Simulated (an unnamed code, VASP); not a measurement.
## Si4O7: VASP beside the unnamed code

```xyz
11
Lattice="0.0000 4.1549 -2.6614 0.0000 -4.1549 -2.6614 -4.1549 0.0000 2.6614" Properties=species:S:1:pos:R:3 pbc="T T T"
Si   -2.0774   -2.0774   -1.3307
Si   -2.0774    2.0774   -1.3307
Si   -4.1549    0.0000    2.6614
Si   -4.1549    0.0000    0.0000
O    -1.2696    2.8853   -2.6614
O    -3.3470   -0.8079   -1.3307
O    -3.3470   -0.8079    1.3307
O    -2.8853   -2.8853    0.0000
O    -3.0872    1.0676    0.0000
O    -0.8079    0.8079   -3.9922
O    -0.8079    0.8079   -1.3307
```

Change from the starting cell: O vacancy; atom 9 moved -0.125 of the way to it and +0.000 Å across, host rigid.

Alike in both runs: task single point; functional LDA; k mesh 6 × 6 × 6; occupations gaussian, width 0.05 eV; no spin polarisation.

|  | VASP | unnamed code |
| --- | --- | --- |
| version | VASP 6.6.1 | unnamed code |
| potentials or method | VASP PAW LDA potentials, release 64 (Si, O), cutoff 520 eV | scalar-relativistic, plane waves, PAW |
| valence electrons in the cell | 58 | 58 |

```csv
,VASP,unnamed code,unnamed code less VASP
gap on the k mesh at the Fermi level (eV),2.11,2.12,+0.008
least direct gap on the mesh (eV),2.63,2.64,+0.007
pressure (GPa),4.0,3.1,-0.91
"traceless stress, the component that is largest in VASP (GPa)",-7.31,-7.69,-0.383
rms of the force components (eV/Å),2.130,2.096,-0.0342
```

LDA's correlation is that of Perdew and Zunger in VASP and of Perdew and Wang (1992) in the unnamed code. Atom by atom the forces differ by 0.040 eV/Å (rms over components).

Cost of the runs:

- unnamed code: 7 s of wall time on 4 threads of an Arm Neoverse V1, started by `dft run input.yaml --threads 4 --pin off --max-ram 8192MiB --backend cpu --events-out ev --progress --plain --runs-dir out`.

Each time is that of a single run on a host shared with other jobs, which can slow it. A time includes anything else that the run computed. The unnamed code was a development build. These times show the scale of the cost.
